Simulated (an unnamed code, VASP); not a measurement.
## BaTiO3: VASP beside the unnamed code

INCAR

```
SYSTEM = BaTiO3
  PREC = Accurate
  ENCUT = 600
  EDIFF = 1E-6
  ISMEAR = 0
  SIGMA = 0.1
  LREAL = .False.
  LASPH = .True.
  NELM = 200
  ALGO = Normal
  ISIF = 2
  LWAVE = .False.
  LCHARG = .True.
  LMAXMIX = 4
  LDAU = .True.
  LDAUTYPE = 2
  LDAUL = -1 2 -1
  LDAUU = 0 4 0
  LDAUJ = 0 0 0
  LDAUPRINT = 1
  GGA = PE
  LELF = .True.
  LVHAR = .True.
  NBANDS = 28
  GGA_COMPAT = .False.
```

Contents of KPOINTS:

```
regular mesh
0
Gamma
  4 4 4
  0 0 0
```

The input POSCAR:

```
BaTiO3
1.0
    3.9833338700      0.0000000000      0.0000000000
    0.0000000000      2.8625951084      2.8753395310
    0.0000000000     -2.8625951084      2.8753395310
Ba Ti O
1 1 3
Direct
    0.0000000000      0.0034138500      0.0034138500
    0.5000000000      0.5185038200      0.5185038200
    0.5000000000      0.9784256700      0.4913519000
    0.5000000000      0.4913519000      0.9784256700
    0.0000000000      0.4882047600      0.4882047600
```

Input for the unnamed code:

```yaml
crystal:
  lattice:
    - [3.98333387, 0.0, 0.0]
    - [0.0, 2.8625951084, 2.875339531]
    - [0.0, -2.8625951084, 2.875339531]
  atoms:
    - { symbol: Ba, position: [0.0, 0.00341385, 0.00341385] }
    - { symbol: Ti, position: [0.5, 0.51850382, 0.51850382] }
    - { symbol: O, position: [0.5, 0.97842567, 0.4913519] }
    - { symbol: O, position: [0.5, 0.4913519, 0.97842567] }
    - { symbol: O, position: [0.0, 0.48820476, 0.48820476] }
basis:
  ecutwfc: 420
kpoints:
  mp_grid: { grid: [4, 4, 4] }
hamiltonian:
  xc: pbe
  hubbard: { sites: [{ species: Ti, l: d, u_eff: 4.0 }] }
scf:
  occupations: { method: gaussian, width: 0.1 }
output:
  forces: true
  stress: true
  eigenvalues: true
```

Alike in both runs: task single point; functional PBE; k mesh 4 × 4 × 4; occupations gaussian, width 0.1 eV; no spin polarisation; Hubbard terms Ti d U = 4.0 eV.

|  | VASP | unnamed code |
| --- | --- | --- |
| version | VASP 6.6.1 | unnamed code |
| potentials or method | VASP PAW PBE potentials, release 64 (Ba_sv, Ti_sv, O) | scalar-relativistic, plane waves, PAW |
| plane-wave cutoff (eV) | 600 | 420 |
| valence electrons in the cell | 40 | 40 |

The unnamed code gave:

```
gap on the k mesh at the Fermi level (eV)                     : 2.61
least direct gap on the mesh (eV)                             : 3.04
pressure (GPa)                                                : 2.7
traceless stress, the component that is largest in VASP (GPa) : 0.09
rms of the force components (eV/Å)                            : 0.090
```

Task: Estimate VASP's values.

Result: gap on the k mesh at the Fermi level (eV): 2.58; least direct gap on the mesh (eV): 3.03; pressure (GPa): 6.2; traceless stress, the component that is largest in VASP (GPa): 0.44; rms of the force components (eV/Å): 0.330.

The programs project onto different local orbitals, so the same U acts differently, and such runs can settle in different states. Atom by atom the forces differ by 0.244 eV/Å (rms over components).

Neither program's run includes spin-orbit coupling.

Cost of the runs:

- unnamed code: 1.2 s of wall time on 8 threads of an Arm Neoverse V2, started by `dft run input.yaml --threads 8 --pin off --max-ram 14336MiB --backend cpu --events-out ev --progress --plain --runs-dir out`.

Each run was timed once on a host shared with other jobs, which can slow it. A time includes anything else that the run computed. The unnamed code was a development build. These times show the scale of the cost.
